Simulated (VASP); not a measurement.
# AlRu (Pm-3m) in VASP: single point with PBE

Aim: the single point of AlRu with PBE.

Program: VASP 6.6.1. These are calculated values, not measurements. Logs are shortened: lines on timing, memory, paths and dates and some standing lists are left out, and cuts for length are marked.

## 1. The cell of the first run

It takes space group Pm-3m (No. 221, cubic). Conventional cell: a = 3.009 Å, b = 3.009 Å, c = 3.009 Å, α = 90.00°, β = 90.00°, γ = 90.00°. Within 3.4 Å of Ru (site symmetry m-3m) lie 8 Al at 2.61 Å and 6 Ru at 3.01 Å. Al (site symmetry m-3m) has 8 Ru at 2.61 Å and 6 Al at 3.01 Å within 3.4 Å.

## 2. Single point, PBE

INCAR

```
SYSTEM = AlRu
ALGO = Normal
EDIFF = 1E-6
ENCUT = 500
GGA = PE
GGA_COMPAT = .False.
ISIF = 2
ISMEAR = 1
LASPH = .True.
LCHARG = .True.
LELF = .True.
LREAL = .False.
LVHAR = .True.
LWAVE = .False.
NBANDS = 16
NELM = 120
PREC = Accurate
SIGMA = 0.0369
```

KPOINTS

```
k-points
0
Gamma
  8 8 8
  0 0 0
```

POSCAR

```
AlRu
1.0
    3.0085550000      0.0000000000      0.0000000000
    0.0000000000      3.0085550000      0.0000000000
    0.0000000000      0.0000000000      3.0085550000
Ru Al
1 1
Direct
    0.5000000000      0.5000000000      0.5000000000
    0.0000000000      0.0000000000      0.0000000000
```

Potentials or basis: VASP PAW PBE potentials, release 64 (Ru_pv, Al).

Run with:

```bash
> cat potpaw_PBE.64/Ru_pv/POTCAR potpaw_PBE.64/Al/POTCAR > POTCAR
> mpirun -np 1 vasp_std > vasp.out
```

OUTCAR:

```text
SYSTEM = AlRu
   EDIFF = 1E-6
   ENCUT = 500
   GGA = PE
   ISIF = 2
   ISMEAR = 1
   LASPH = .True.
   LREAL = .False.
   NELM = 120
   PREC = Accurate

 ion  position               nearest neighbor table
   1  0.500  0.500  0.500-   2 2.61   2 2.61   2 2.61   2 2.61   2 2.61   2 2.61   2 2.61   2 2.61

   2  0.000  0.000  0.000-   1 2.61   1 2.61   1 2.61   1 2.61   1 2.61   1 2.61   1 2.61   1 2.61

  LATTYP: Found a simple cubic cell.
 ALAT       =     3.0085550000

  Lattice vectors:

 A1 = (   3.0085550000,   0.0000000000,   0.0000000000)
 A2 = (   0.0000000000,   3.0085550000,   0.0000000000)
 A3 = (   0.0000000000,   0.0000000000,   3.0085550000)

Analysis of symmetry for initial positions (statically):
=====================================================================
 Subroutine PRICEL returns:
 Original cell was already a primitive cell.

 Routine SETGRP: Setting up the symmetry group for a
 simple cubic supercell.

 Subroutine GETGRP returns: Found 48 space group operations
 (whereof 48 operations were pure point group operations)
 out of a pool of 48 trial point group operations.

The static configuration has the point symmetry O_h .

Analysis of symmetry for dynamics (positions and initial velocities):
=====================================================================
 Subroutine PRICEL returns:
 Original cell was already a primitive cell.

 Routine SETGRP: Setting up the symmetry group for a
 simple cubic supercell.

 Subroutine GETGRP returns: Found 48 space group operations
 (whereof 48 operations were pure point group operations)
 out of a pool of 48 trial point group operations.

The dynamic configuration has the point symmetry O_h .

 Subroutine INISYM returns: Found 48 space group operations
 (whereof 48 operations are pure point group operations),
 and found     1 'primitive' translations

----------------------------------------------------------------------------------------

                                     Primitive cell

  volume of cell :      27.2316

  direct lattice vectors                    reciprocal lattice vectors
     3.008555000  0.000000000  0.000000000     0.332385481  0.000000000  0.000000000
     0.000000000  3.008555000  0.000000000     0.000000000  0.332385481  0.000000000
     0.000000000  0.000000000  3.008555000     0.000000000  0.000000000  0.332385481

  length of vectors
     3.008555000  3.008555000  3.008555000     0.332385481  0.332385481  0.332385481

  position of ions in fractional coordinates (direct lattice)
[... 73 lines left out ...]
   ISPIN  =      1    spin polarized calculation?
   LNONCOLLINEAR =      F non collinear calculations
   LSORBIT =      F    spin-orbit coupling
   LASPH  =      T    aspherical Exc in radial PAW
   ENCUT  =  500.0 eV  36.75 Ry    6.06 a.u.   5.49  5.49  5.49*2*pi/ulx,y,z
   NELM   =    120;   NELMIN=  2; NELMDL= -5     # of ELM steps
   EDIFF  = 0.1E-05   stopping-criterion for ELM
   LREAL  =      F    real-space projection
[... 7 lines left out ...]
   TEBEG  =    0.0;   TEEND  =   0.0 temperature during run
   PSTRESS=    0.0 pullay stress
   NELECT =      17.0000    total number of electrons
   NUPDOWN=      -1.0000    fix difference up-down
   EMIN   =  10.00;   EMAX   =-10.00  energy-range for DOS
   EFERMI =   0.00;   METHOD = LEGACY
   ISMEAR =     1;   SIGMA  =   0.04  broadening in eV -4-tet -1-fermi 0-gaus
   EFERMI_NEDOS =   21; number of points for ismear=-14 and -15
   IALGO  =     38    algorithm
   IMIX   =      4    mixing-type and parameters
     AMIX     =   0.40;   BMIX     =  1.00
     AMIX_MAG =   1.60;   BMIX_MAG =  1.00
  volume/ion in A,a.u.               =      13.62        91.88
  Fermi-wavevector in a.u.,A,eV,Ry     =   1.399157  2.644024 26.635322  1.957641
  Thomas-Fermi vector in A             =   2.522244
   LORBIT       =      0    0 simple, 1 ext, 2 COOP (PROOUT), +10 PAW based schemes
   GGA     = PE    functional components
   LHFCALC =     F    Hartree Fock is set to
   AEXX    =    0.0000 exact exchange contribution
   IVDW    =     0    specifies the selected vdW correction
   LEPSILON=     F    determine dielectric tensor
   LRPA    =     F    only Hartree local field effects (RPA)
 non-spin polarized calculation
 Methfessel and Paxton  Order N= 1 SIGMA  =   0.04
  energy-cutoff  :      500.00
  volume of cell :       27.23
 maximum number of plane-waves:       739
 NGX is ok and might be reduce to    24

 number of electron      16.9999997 magnetization

 Free energy of the ion-electron system (eV)
  ---------------------------------------------------
  ext. energy  EPLUGINS =         0.00000000
  ---------------------------------------------------
  free energy    TOTEN  =       -14.21977896 eV

  energy without entropy =      -14.21913615  energy(sigma->0) =      -14.21956469

 E-fermi :  10.5839     XC(G=0): -12.4767

 val. band max:       10.5065194781   @ k =   0.2500   0.1250   0.0000
 cond. band min:      10.5907743453   @ k =   0.5000   0.3750   0.2500
 fundamental gap:      0.0842548672
 Fermi energy:        10.5838852168

 k-point     1 :       0.0000    0.0000    0.0000
  band No.  band energies     occupation
      1     -31.2463      2.00000
      2     -31.2463      2.00000
      3     -31.2463      2.00000
      4       0.9028      2.00000
      5       7.0186      2.00000
      6       7.0186      2.00000
[... 433 lines left out ...]
      3     -31.2424      2.00000
      4       4.7743      2.00000
      5       7.1233      2.00000
      6       7.8798      2.00000
[... 8 lines left out ...]
     15      23.3189      0.00000
     16      23.6668      0.00000

 [... further k-points ...]

------------------------ aborting loop because EDIFF is reached ----------------------------------------

  FORCE on cell =-STRESS in cart. coord.  units (eV):
  Direction    XX          YY          ZZ          XY          YZ          ZX
  --------------------------------------------------------------------------------------
  -------------------------------------------------------------------------------------
  Total       -0.1047929     -0.1047929     -0.1047929      0.0000000     -0.0000000      0.0000000
  in kB       -6.1655023     -6.1655023     -6.1655023      0.0000000     -0.0000000      0.0000000
  external PRESSURE =      -6.1655023 kB  Pullay stress =       0.0000000 kB

 VOLUME and BASIS-vectors are now :
 -----------------------------------------------------------------------------
  energy-cutoff  :      500.00
  volume of cell :       27.23
      direct lattice vectors                 reciprocal lattice vectors
     3.008555000  0.000000000  0.000000000     0.332385481  0.000000000  0.000000000
     0.000000000  3.008555000  0.000000000     0.000000000  0.332385481  0.000000000
     0.000000000  0.000000000  3.008555000     0.000000000  0.000000000  0.332385481

 POSITION                                       TOTAL-FORCE (eV/Angst)
 -----------------------------------------------------------------------------------
      1.50428      1.50428      1.50428         0.000000      0.000000      0.000000
      0.00000      0.00000      0.00000         0.000000      0.000000      0.000000
 -----------------------------------------------------------------------------------
    total drift:                                0.000000     -0.000000     -0.000000

  FREE ENERGIE OF THE ION-ELECTRON SYSTEM (eV)
  ---------------------------------------------------
  free  energy   TOTEN  =       -14.2197789617 eV

  energy  without entropy=      -14.2191361544  energy(sigma->0) =      -14.21956469
```

stdout:

```text
POSCAR found type information on POSCAR RuAl
 POSCAR found :  2 types and       2 ions
 scaLAPACK will be used
 LDA part: xc-table for (Slater+PW92), standard interpolation
 POSCAR, INCAR and KPOINTS ok, starting setup
 FFT: planning ... GRIDC
 FFT: planning ... GRID_SOFT
 FFT: planning ... GRID
 WAVECAR not read
 entering main loop
```

Wall time 8.7 s (1 thread of Intel Xeon (Emerald Rapids), shared host); peak memory 0.14 GiB.

What came out:

| Property | Result |
| --- | --- |
| Free energy | -14.2198 eV |
| Pressure | -0.6 GPa |
| Band gap on the k mesh | zero (an odd number of electrons rules out a gap without spin polarisation) |

The gap in the log of VASP goes by the Fermi energy; the results here count the filled bands.